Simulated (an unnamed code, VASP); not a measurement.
One calculation of AlGa3N4, two programs

POSCAR

```
AlGa3N4
1.0
    3.7955427844      0.0000000000      0.0000000000
    0.0000000000      5.1351461200      0.0000000000
    0.0000000000      0.0000000000      4.4653444522
Al Ga N
1 3 4
Direct
    0.0000000000      0.0000000000      0.0000000000
    0.5000000000      0.5000000000      0.0000000000
    0.5000000000      0.0000000000      0.5000000000
    0.0000000000      0.5000000000      0.5000000000
    0.7553510553      0.7553510553      0.2446489447
    0.7553510553      0.2446489447      0.7553510553
    0.2446489447      0.7553510553      0.7553510553
    0.2446489447      0.2446489447      0.2446489447
```

File INCAR.step1:

```
PREC = Accurate
ENCUT = 520
ISMEAR = 0
SIGMA = 0.05
LREAL = F
LASPH = T
NELM = 100
NBANDS = 41
GGA = PE
ALGO = Normal
EDIFF = 1E-4
LWAVE = T
LCHARG = F
```

The input INCAR.step2:

```
PREC = Accurate
ENCUT = 520
EDIFF = 1E-6
ISMEAR = 0
SIGMA = 0.05
LREAL = F
LASPH = T
NELM = 100
ALGO = Normal
ISIF = 2
LWAVE = F
LCHARG = F
METAGGA = R2SCAN
LMIXTAU = T
NBANDS = 41
ISTART = 1
```

The input KPOINTS:

```
Automatic mesh
0
Gamma
  6 6 6
```

Input for the unnamed code:

```yaml
crystal:
  lattice:
    - [3.7955427844, 0.0, 0.0]
    - [0.0, 5.13514612, 0.0]
    - [0.0, 0.0, 4.4653444522]
  atoms:
    - { symbol: Al, position: [0.0, 0.0, 0.0] }
    - { symbol: Ga, position: [0.5, 0.5, 0.0] }
    - { symbol: Ga, position: [0.5, 0.0, 0.5] }
    - { symbol: Ga, position: [0.0, 0.5, 0.5] }
    - { symbol: "N", position: [0.7553510553, 0.7553510553, 0.2446489447] }
    - { symbol: "N", position: [0.7553510553, 0.2446489447, 0.7553510553] }
    - { symbol: "N", position: [0.2446489447, 0.7553510553, 0.7553510553] }
    - { symbol: "N", position: [0.2446489447, 0.2446489447, 0.2446489447] }
basis:
  ecutwfc: 500
kpoints:
  mp_grid: { grid: [6, 6, 6] }
hamiltonian:
  xc: r2scan
scf:
  occupations: { method: gaussian, width: 0.05 }
output:
  forces: true
  stress: true
  eigenvalues: true
```

Change from the starting cell: strain -0.1500 x Voigt [1, -1, 0, 0, 0, 0], atoms carried along.

Alike in both runs: task single point; functional r2SCAN; k mesh 6 × 6 × 6; occupations gaussian, width 0.05 eV; no spin polarisation.

|  | VASP | unnamed code |
| --- | --- | --- |
| version | VASP 6.6.1 | unnamed code |
| potentials or method | VASP PAW PBE potentials, release 64 (Al, Ga_d, N) | scalar-relativistic, plane waves, PAW |
| plane-wave cutoff (eV) | 520 | 500 |
| valence electrons in the cell | 62 | 62 |

The unnamed code gave:

- gap on the k mesh at the Fermi level (eV): 2.04
- least direct gap on the mesh (eV): 2.04
- pressure (GPa): -0.2
- traceless stress, the component that is largest in VASP (GPa): -29.97
- rms of the force components (eV/Å): 0.091

Q: What did VASP give for the same quantities?

A: gap on the k mesh at the Fermi level (eV): 2.04; least direct gap on the mesh (eV): 2.04; pressure (GPa): 0.5; traceless stress, the component that is largest in VASP (GPa): -29.66; rms of the force components (eV/Å): 0.092.

VASP's potentials were made for PBE, not for r2SCAN. Atom by atom the forces differ by 0.031 eV/Å (rms over components). With one functional, cell and mesh, what is left measures potentials, basis and numerics.

Run times:

|  | unnamed code | VASP |
| --- | --- | --- |
| wall time | 20 s | not given |
| run on | 2 threads | 1 core |
| processor | Arm Neoverse V2 | Intel Xeon 6975P-C (Granite Rapids) |
| launch command | `dft run input.yaml --threads 2 --pin off --max-ram 5120MiB --backend cpu --events-out ev --progress --plain --runs-dir out` | `mpirun -np 1 vasp_std > vasp.out` |

Each time is that of a single run on a shared host, so it is rough. A time includes anything else that the run computed. The unnamed code was a development build.
